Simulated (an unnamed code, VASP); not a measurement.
ReS in VASP and in the unnamed code

File INCAR:

```
SYSTEM = ReS
ALGO = Normal
EDIFF = 1E-6
ENCUT = 520
GGA = PE
ISIF = 2
ISMEAR = 0
LASPH = .True.
LCHARG = .False.
LREAL = .False.
LWAVE = .False.
NBANDS = 14
NELM = 80
PREC = Accurate
SIGMA = 0.05
```

The input KPOINTS:

```
k-points
0
Gamma
  12 12 12
  0 0 0
```

POSCAR

```
ReS
1.0
    0.0000000000      2.6183291373      2.6183291373
    2.6183291373      0.0000000000      2.6183291373
    2.6183291373      2.6183291373      0.0000000000
Re S
1 1
Direct
    0.0000000000      0.0000000000      0.0000000000
    0.2500000000      0.2500000000      0.2500000000
```

Input for the unnamed code:

```yaml
crystal:
  lattice:
    - [0.0, 2.6183291373, 2.6183291373]
    - [2.6183291373, 0.0, 2.6183291373]
    - [2.6183291373, 2.6183291373, 0.0]
  atoms:
    - { symbol: Re, position: [0.0, 0.0, 0.0] }
    - { symbol: S, position: [0.25, 0.25, 0.25] }
basis:
  ecutwfc: 420
  ecutrho_ratio: 4
kpoints:
  mp_grid: { grid: [12, 12, 12] }
hamiltonian:
  xc: pbe
scf:
  occupations: { method: gaussian, width: 0.05 }
output:
  forces: true
  stress: true
  eigenvalues: true
```

Alike in both runs: task single point; functional PBE; k mesh 12 × 12 × 12; occupations gaussian, width 0.05 eV; no spin polarisation.

```csv
,VASP,unnamed code
version,VASP 6.6.1,unnamed code
potentials or method,"VASP PAW PBE potentials, release 64 (Re, S)","scalar-relativistic, plane waves, PAW"
plane-wave cutoff (eV),520,420
valence electrons in the cell,13,21
```

The unnamed code gave:

| Property | Result |
| --- | --- |
| gap on the k mesh at the Fermi level (eV) | none |
| pressure (GPa) | 0.0 |

**Question.** What did VASP give for the same quantities?

**Answer.** gap on the k mesh at the Fermi level (eV): none; pressure (GPa): 1.3.

A gap of «none» marks a metal or a gap that the smearing closes. The functional is the same, so the differences come from potentials, cutoffs and numerics. VASP's potentials hold 13 valence electrons a cell and the unnamed code's 21, so a difference there can come from the potentials and not from the codes.

Spin-orbit coupling is off throughout.

How long it took:

- unnamed code: 1.6 s of wall time on 2 threads of an Arm Neoverse V2, started by `dft run input.yaml --threads 2 --pin off --max-ram 2662MiB --backend cpu --events-out ev --progress --plain --runs-dir out`.

Each time is that of a single run on a shared host, so it is rough. A run may also have computed things that aren't shown. The unnamed code was a development build. These times show the scale of the cost.
